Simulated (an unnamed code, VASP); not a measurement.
## One calculation of Cd, two programs

Contents of POSCAR:

```
Cd
1.0
    2.9788700000      0.0000000000      0.0000000000
   -1.4894350000      2.5797770946      0.0000000000
    0.0000000000      0.0000000000      5.6176500000
Cd
2
Direct
    0.6666666667      0.3333333333      0.7500000000
    0.3333333333      0.6666666667      0.2500000000
```

Contents of INCAR.step1:

```
SYSTEM = Cd
PREC = Accurate ; ENCUT = 520
EDIFF = 1E-5 ; ISMEAR = -1
SIGMA = 0.05 ; LREAL = .False.
LASPH = .True. ; NELM = 60
ALGO = Normal ; ISIF = 2
LWAVE = .True. ; LCHARG = .False.
GGA = PE ; NBANDS = 19
```

INCAR.step2

```
SYSTEM = Cd
PREC = Accurate ; ENCUT = 520
EDIFF = 1E-7 ; ISMEAR = -1
SIGMA = 0.05 ; LREAL = .False.
LASPH = .True. ; NELM = 60
ALGO = Normal ; ISIF = 2
LWAVE = .False. ; LCHARG = .False.
GGA = PE ; LHFCALC = .True.
HFSCREEN = 0.2079 ; PRECFOCK = Normal
ISTART = 1 ; NBANDS = 19
```

KPOINTS

```
regular mesh
0
Gamma
  6 6 3
  0 0 0
```

The input input.yaml:

```yaml
crystal:
  lattice:
    - [2.97887, 0.0, 0.0]
    - [-1.489435, 2.5797770946, 0.0]
    - [0.0, 0.0, 5.61765]
  atoms:
    - { symbol: Cd, position: [0.6666666667, 0.3333333333, 0.75] }
    - { symbol: Cd, position: [0.3333333333, 0.6666666667, 0.25] }
hamiltonian:
  xc: hse06
  pseudopotentials: { kind: paw }
kpoints:
  mp_grid: { grid: [6, 6, 3] }
scf:
  occupations: { method: fermi_dirac, width: 0.05 }
  n_extra_bands: 6
output:
  forces: true
  stress: true
  eigenvalues: true
  dos: { projected: true, de: 0.05 }
  write_density: true
  write_potential: true
  elf: true
  volumetric_format: npy
```

Alike in both runs: functional HSE06; k mesh 6 × 6 × 3; occupations fermi-dirac, width 0.05 eV; no spin polarisation.

|  | VASP | unnamed code |
| --- | --- | --- |
| version | VASP 6.6.1 | unnamed code |
| potentials or method | VASP PAW PBE potentials, release 64 (Cd) | unnamed-code PAW |
| plane-wave cutoff (eV) | 520 | 420 |
| valence electrons in the cell | 24 | 40 |
| task | single point | projected density of states |

VASP gave:

| Property | Result |
| --- | --- |
| gap on the k mesh at the Fermi level (eV) | none |
| pressure (GPa) | 2.1 |
| traceless stress, the component that is largest in VASP (GPa) | 0.92 |

What did the unnamed code give for the same quantities?

gap on the k mesh at the Fermi level (eV): none; pressure (GPa): 1.7; traceless stress, the component that is largest in VASP (GPa): 1.05.

A gap of «none» marks a metal or a gap that the smearing closes. VASP's potentials hold 24 valence electrons a cell and the unnamed code's 40, so a difference there can come from the potentials and not from the codes.

The k mesh is coarse, so the values compare programs but aren't converged.

Cost of the runs:

|  | VASP | unnamed code |
| --- | --- | --- |
| wall time | not given | 16 s |
| run on | 1 core | 2 threads |
| processor | Intel Xeon Platinum 8259CL (Skylake/Cascade Lake) | Arm Neoverse V1 |
| launch command | `mpirun -np 1 vasp_std > vasp.out` | `dft run input.yaml --threads 2 --pin off --max-ram 5632MiB --backend cpu --events-out ev --progress --plain --runs-dir out` |

Each time is that of a single run on a shared host, so it is rough. A time includes anything else that the run computed. The unnamed code was a development build. These times show the scale of the cost.
